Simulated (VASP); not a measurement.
A run of VASP 6.6.1:

The input INCAR:

```
ALGO = Normal
EDIFF = 1E-7
EDIFFG = -0.08
ENCUT = 600
GGA = PE
GGA_COMPAT = F
IBRION = 2
ISIF = 3
ISMEAR = 0
LASPH = T
LCHARG = F
LREAL = F
LWAVE = F
NELM = 120
NELMIN = 4
NSW = 36
PREC = Accurate
SIGMA = 0.2
```

KPOINTS

```
k-points
0
Gamma
  5 5 5
```

Contents of POSCAR:

```
SnO3
1.0
    3.7500000000      0.0000000000      0.0000000000
    0.0000000000      3.7500000000      0.0000000000
    0.0000000000      0.0000000000      3.7500000000
Sn O
1 3
Direct
    0.0000000000      0.0000000000      0.0000000000
    0.5000000000      0.0000000000      0.0000000000
    0.0000000000      0.5000000000      0.0000000000
    0.0000000000      0.0000000000      0.5000000000
```

Potentials or basis: VASP PAW PBE potentials, release 64 (Sn_d, O).

The run is started by

```bash
$ cat potpaw_PBE.64/Sn_d/POTCAR potpaw_PBE.64/O/POTCAR > POTCAR
$ mpirun -np 1 vasp_std > vasp.out
```

Hardware: 1 thread of Intel Xeon 8481C, with other jobs on the host.

Question: Estimate the wall time of this run.

Answer: It took 44 s on 1 thread of Intel Xeon 8481C (shared host), peak memory 0.18 GiB. Counts: scf iterations 55, k points 10, ion steps 4.
